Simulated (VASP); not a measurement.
# Si16C16O (a cell with a defect) in VASP: settings compared, part 2 of 2

VASP 6.6.1. Earlier steps stand in the parts before.

## 5. Single point, PBE

INCAR reads:

```
SYSTEM = Si16C16O
ALGO = Normal
EDIFF = 1E-6
ENCUT = 520
GGA = PE
GGA_COMPAT = .False.
ISIF = 2
ISMEAR = -1
LASPH = .True.
LCHARG = .False.
LREAL = Auto
LWAVE = .False.
NBANDS = 89
NELM = 120
PREC = Accurate
SIGMA = 0.01
```

KPOINTS reads:

```
Automatic mesh
0
Gamma
  2 2 2
  0.5 0.5 0.5
```

POSCAR reads:

```
Si16C16O
1.0
   -4.3797050000      4.3797050000     -4.3797050000
    4.3797050000      4.3797050000      4.3797050000
    4.3797050000     -4.3797050000     -4.3797050000
Si C O
16 16 1
Direct
   -0.0017550500     -0.0050658800      0.7406555200
    0.0004791400      0.2469733500      0.4912033900
    0.0584355100      0.5466104100      0.2989528100
    0.0001692000      0.7436838100     -0.0107071900
    0.2495409900     -0.0024949600      0.4900554600
    0.2506989900      0.2469704000      0.2409840700
    0.2515854800      0.4989140800     -0.0057605200
    0.2577335200      0.7517999400      0.7536330100
    0.5001651500     -0.0050617100      0.2387752900
    0.4820075400      0.2374057500     -0.0193187200
    0.4968297800      0.4883224300      0.7373322300
    0.5131005000      0.7517868700      0.4982285300
    0.7393602000     -0.0218295500     -0.0201310500
    0.7402034300      0.2374268700      0.7225385500
    0.7537352300      0.4989088700      0.4920921600
    0.7487792600      0.7436715700      0.2406764200
   -0.0011976700     -0.0064649700     -0.0105357000
   -0.0004899000      0.2464232800      0.7433479200
    0.0134338200      0.5096977100      0.5141938300
    0.0005012200      0.7453977700      0.2410099200
    0.2410310600     -0.0093484400      0.7347175200
    0.2474629100      0.2423725300      0.4879684700
    0.2736457000      0.5096775900      0.2539155400
    0.2522833000      0.7483407200     -0.0040415300
    0.4942173000     -0.0093374300      0.4815683100
    0.5028485700      0.2464176900      0.2400079300
    0.4983368800      0.4940942100     -0.0103173600
    0.4945172100      0.7306941100      0.7350272700
    0.7489560000     -0.0064820100      0.2393112000
    0.6867033000      0.1866279500     -0.0727933200
    0.7491853000      0.4940984300      0.7388463300
    0.7554247600      0.7483258500      0.4927815600
   -0.1169364600      0.2958054100      0.1236936500
```

Potentials or basis: VASP PAW PBE potentials, release 64 (Si, C, O).

Run with:

```bash
cat potpaw_PBE.64/Si/POTCAR potpaw_PBE.64/C/POTCAR potpaw_PBE.64/O/POTCAR > POTCAR
mpirun -np 1 vasp_std > vasp.out
```

OUTCAR:

```text
SYSTEM = Si16C16O
   EDIFF = 1E-6
   ENCUT = 520
   GGA = PE
   ISIF = 2
   ISMEAR = -1
   LASPH = .True.
   LREAL = Auto
   NELM = 120
   PREC = Accurate

 ion  position               nearest neighbor table
   1  0.998  0.995  0.741-  32 1.86  21 1.87  17 1.89  18 1.90  10 3.00  12 3.00  15 3.07  13 3.09
                             4 3.10  16 3.10   6 3.10  14 3.10   2 3.11   5 3.11   8 3.11   7 3.12
   2  0.000  0.247  0.491-  22 1.89  19 1.91  29 1.91  18 1.92  14 3.05  11 3.07   3 3.08   5 3.09
                            15 3.09   9 3.10   6 3.10   1 3.11   7 3.12  16 3.12   8 3.13
   3  0.058  0.547  0.299-  33 1.61  20 1.85  23 1.86  19 1.86   5 2.81  12 2.82   8 2.83   2 3.08
                             6 3.08  15 3.11   7 3.11
   4  0.000  0.744  0.989-  24 1.88  17 1.90  31 1.90  20 1.90   8 3.06  13 3.07   7 3.07  15 3.08
                             1 3.10   9 3.10   5 3.10  16 3.11   6 3.12  11 3.12  14 3.14
   5  0.250  0.998  0.490-  22 1.87  21 1.90  25 1.90  20 1.90   3 2.81  11 3.04  10 3.04  14 3.04
                             2 3.09   6 3.09  16 3.10   4 3.10   1 3.11   9 3.11
   6  0.251  0.247  0.241-  22 1.89  23 1.91  17 1.91  26 1.92  10 3.05  11 3.07   3 3.08   5 3.09
                             7 3.09   1 3.10   2 3.10   9 3.11  15 3.12   4 3.12  12 3.13
   7  0.252  0.499  0.994-  24 1.89  23 1.89  27 1.90  18 1.91  10 3.05   8 3.06   9 3.07   4 3.07
                            16 3.08   6 3.09   3 3.11  11 3.11   2 3.12   1 3.12  12 3.12
   8  0.258  0.752  0.754-  19 1.84  24 1.86  28 1.90  21 1.91   3 2.83  13 2.99   9 3.00  10 3.01
                             4 3.06   7 3.06   1 3.11  11 3.11  15 3.12   2 3.13
   9  0.500  0.995  0.239-  24 1.86  25 1.87  29 1.89  26 1.90  14 3.00   8 3.00   7 3.07  13 3.09
[... 16 lines left out ...]
  18  1.000  0.246  0.743-  14 1.90   1 1.90   7 1.91   2 1.92
  19  0.013  0.510  0.514-   8 1.84   3 1.86  15 1.89   2 1.91
  20  0.001  0.745  0.241-   3 1.85   5 1.90   4 1.90  16 1.90
  21  0.241  0.991  0.735-  10 1.86   1 1.87   5 1.90   8 1.91
  22  0.247  0.242  0.488-   5 1.87  11 1.88   2 1.89   6 1.89
[... 8 lines left out ...]
  31  0.749  0.494  0.739-  14 1.89  15 1.90  11 1.90   4 1.90
  32  0.755  0.748  0.493-  12 1.86   1 1.86  16 1.88  15 1.89
  33  0.883  0.296  0.124-  30 1.41   3 1.61  13 1.97

  LATTYP: Found a body centered cubic cell.
 ALAT       =     8.7594100000

  Lattice vectors:

 A1 = (  -4.3797050000,   4.3797050000,  -4.3797050000)
 A2 = (   4.3797050000,   4.3797050000,   4.3797050000)
[... 200 lines left out ...]
 non-spin polarized calculation
  energy-cutoff  :      520.00
  volume of cell :      336.04
 maximum number of plane-waves:      9092
   NGX = 29   NGY = 29   NGZ = 29

 number of electron     134.0000003 magnetization

 Free energy of the ion-electron system (eV)
  ---------------------------------------------------
  ext. energy  EPLUGINS =         0.00000000
  ---------------------------------------------------
  free energy    TOTEN  =      -244.52750110 eV

  energy without entropy =     -244.52750110  energy(sigma->0) =     -244.52750110

 E-fermi :   8.4872     XC(G=0): -11.3878

 val. band max:        8.1717054010   @ k =   0.2500  -0.2500   0.2500
 cond. band min:      10.1675347956   @ k =   0.2500  -0.2500   0.2500
 fundamental gap:      1.9958293946
 Fermi energy:         8.4872010226

 k-point     1 :       0.2500    0.2500    0.2500
  band No.  band energies     occupation
      1     -13.4140      2.00000
      2      -6.3573      2.00000
      3      -6.1057      2.00000
      4      -6.0991      2.00000
      5      -5.4782      2.00000
      6      -4.4508      2.00000
[... 317 lines left out ...]
     78      13.4671      0.00000
     79      13.5303      0.00000
 [bands above 79 left out]

------------------------ aborting loop because EDIFF is reached ----------------------------------------

  FORCE on cell =-STRESS in cart. coord.  units (eV):
  Direction    XX          YY          ZZ          XY          YZ          ZX
  --------------------------------------------------------------------------------------
  -------------------------------------------------------------------------------------
  Total       13.3150646     13.3256795     14.8849483      7.9295262     -8.9206220     -8.9126908
  in kB       63.4832702     63.5338799     70.9681273     37.8062195    -42.5315442    -42.4937301
  external PRESSURE =      65.9950925 kB  Pullay stress =       0.0000000 kB

 VOLUME and BASIS-vectors are now :
 -----------------------------------------------------------------------------
  energy-cutoff  :      520.00
  volume of cell :      336.04
      direct lattice vectors                 reciprocal lattice vectors
    -4.379705000  4.379705000 -4.379705000     0.000000000  0.114162940 -0.114162940
     4.379705000  4.379705000  4.379705000     0.114162940  0.114162940  0.000000000
     4.379705000 -4.379705000 -4.379705000     0.114162940  0.000000000 -0.114162940

 POSITION                                       TOTAL-FORCE (eV/Angst)
 -----------------------------------------------------------------------------------
      3.22935      5.48568     -3.25835        -0.037242     -0.010077      0.006416
      3.23090     -1.06756     -1.07175         0.034829      0.011391     -0.006636
      3.44739      1.34060      0.82874        -0.070745     -0.069695      0.023051
      7.58919     -1.07495     -1.07644         0.007386     -0.018022     -0.014126
      5.42216      3.31540      1.12956         0.010099      0.011204     -0.002037
      1.03911      1.12421     -1.07177         0.012607      0.033179     -0.006001
[... 25 lines left out ...]
      2.12715      4.42775     -2.18933         0.036627      0.004486     -0.013836
     -2.03028      4.62136     -3.11376         0.087613      0.087205     -0.106808
 -----------------------------------------------------------------------------------
    total drift:                                0.024111      0.017622      0.006932

  FREE ENERGIE OF THE ION-ELECTRON SYSTEM (eV)
  ---------------------------------------------------
  free  energy   TOTEN  =      -244.5275010996 eV

  energy  without entropy=     -244.5275010996  energy(sigma->0) =     -244.52750110
```

It took 5.3 min on 1 thread of Oxide Virtual Turin-like, shared host; peak memory 0.4 GiB.

Results:

- Free energy: -244.5275 eV
- Pressure: 6.6 GPa
- Largest force: 0.163 eV/Å
- Band gap on the k mesh: 2.00 eV

Forces in eV/Å, atoms in the order of the input:
```
Si  -0.037 -0.010  0.006
Si   0.035  0.011 -0.007
Si  -0.071 -0.070  0.023
Si   0.007 -0.018 -0.014
Si   0.010  0.011 -0.002
Si   0.013  0.033 -0.006
Si   0.021 -0.008  0.004
Si   0.005 -0.022  0.002
Si  -0.010 -0.037  0.007
Si  -0.037  0.035 -0.025
Si  -0.027 -0.027 -0.008
Si  -0.022  0.007 -0.004
Si   0.003  0.003  0.009
Si   0.035 -0.037 -0.022
Si  -0.008  0.021  0.004
Si  -0.019  0.007 -0.013
C   -0.036 -0.003  0.015
C    0.011  0.015  0.003
C    0.012 -0.024 -0.002
C    0.003  0.005  0.067
C    0.009 -0.032 -0.009
C   -0.007 -0.003 -0.020
C   -0.021  0.009 -0.003
C    0.011  0.026 -0.012
C   -0.033  0.009 -0.008
C    0.014 -0.005  0.008
C    0.001  0.000 -0.006
C    0.005  0.012  0.017
C   -0.010 -0.030  0.015
C    0.026  0.025  0.106
C   -0.006  0.004 -0.005
C    0.037  0.004 -0.014
O    0.088  0.087 -0.107
```

## 6. Summary

```csv
level,cell,k mesh,cutoff (eV),gap on the mesh (eV),pressure (GPa),largest force (eV/Å)
PBE,"as given, atomic positions A","1 × 1 × 1, shifted",520,3.10,6.9,0.11
PBE,"as given, atomic positions B","1 × 1 × 1, shifted",520,3.11,6.9,0.10
r2SCAN,"as given, atomic positions A","1 × 1 × 1, shifted",580,3.54,3.0,0.57
PBE,"as given, atomic positions C","2 × 2 × 2, shifted",520,2.00,6.6,0.16
```

Alike in all rows: task single point; potentials or basis VASP PAW PBE potentials, release 64 (Si, C, O); no spin polarisation; smearing fermi-dirac 0.01 eV.

Caveats: some runs use coarse meshes; the PAW data sets were made with another functional, which shifts forces and pressure a little (at least some runs).

Total energies depend on the potentials used, so only differences within one code and one set of settings carry meaning.
